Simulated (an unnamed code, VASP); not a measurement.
## Sn in VASP and in the unnamed code

Contents of INCAR:

```
SYSTEM = Sn
  ALGO = Fast
  EDIFF = 1E-6
  ENCUT = 520
  GGA = PS
  ISIF = 2
  ISMEAR = 0
  LASPH = .True.
  LCHARG = .False.
  LREAL = .False.
  LWAVE = .False.
  NBANDS = 13
  NELM = 80
  PREC = Accurate
  SIGMA = 0.15
```

File KPOINTS:

```
k-points
0
Gamma
  18 18 18
  0 0 0
```

POSCAR

```
Sn
1.0
   -1.8946518192      1.8946518192      1.9230715965
    1.8946518192     -1.8946518192      1.9230715965
    1.8946518192      1.8946518192     -1.9230715965
Sn
1
Direct
    0.0000000000      0.0000000000      0.0000000000
```

Input for the unnamed code:

```yaml
crystal:
  lattice:
    - [-1.8946518192, 1.8946518192, 1.9230715965]
    - [1.8946518192, -1.8946518192, 1.9230715965]
    - [1.8946518192, 1.8946518192, -1.9230715965]
  atoms:
    - { symbol: Sn, position: [0.0, 0.0, 0.0] }
basis:
  ecutwfc: 420
kpoints:
  mp_grid: { grid: [18, 18, 18] }
hamiltonian:
  xc: pbesol
scf:
  occupations: { method: gaussian, width: 0.15 }
output:
  forces: true
  stress: true
  eigenvalues: true
```

Change from the starting cell: strain +0.000 along x and y, +0.015 along z, atoms carried along.

Alike in both runs: task single point; functional PBEsol; k mesh 18 × 18 × 18; occupations gaussian, width 0.15 eV; no spin polarisation.

|  | VASP | unnamed code |
| --- | --- | --- |
| version | VASP 6.6.1 | unnamed code |
| potentials or method | VASP PAW PBE potentials, release 64 (Sn_d) | scalar-relativistic, plane waves, PAW |
| plane-wave cutoff (eV) | 520 | 420 |
| valence electrons in the cell | 14 | 14 |

|  | VASP | unnamed code | unnamed code less VASP |
| --- | --- | --- | --- |
| gap on the k mesh at the Fermi level (eV) | none | none | - |
| pressure (GPa) | -2.6 | -2.6 | 0.00 |
| traceless stress, the component that is largest in VASP (GPa) | 0.28 | 0.28 | +0.001 |

VASP's potentials were made for PBE, not for PBEsol. A gap of «none» marks a metal or a gap that the smearing closes. The functional is the same, so the differences come from potentials, cutoffs and numerics.

Cost of the runs:

- unnamed code: 14 s of wall time on 1 thread of an Intel Xeon at 2.5 GHz (Skylake/Cascade Lake), started by `dft run input.yaml --threads 1 --pin off --max-ram 2560MiB --backend cpu --events-out ev --progress --plain --runs-dir out`.

Each time is that of a single run on a shared host, so it is rough. A time includes anything else that the run computed. The unnamed code was a development build.
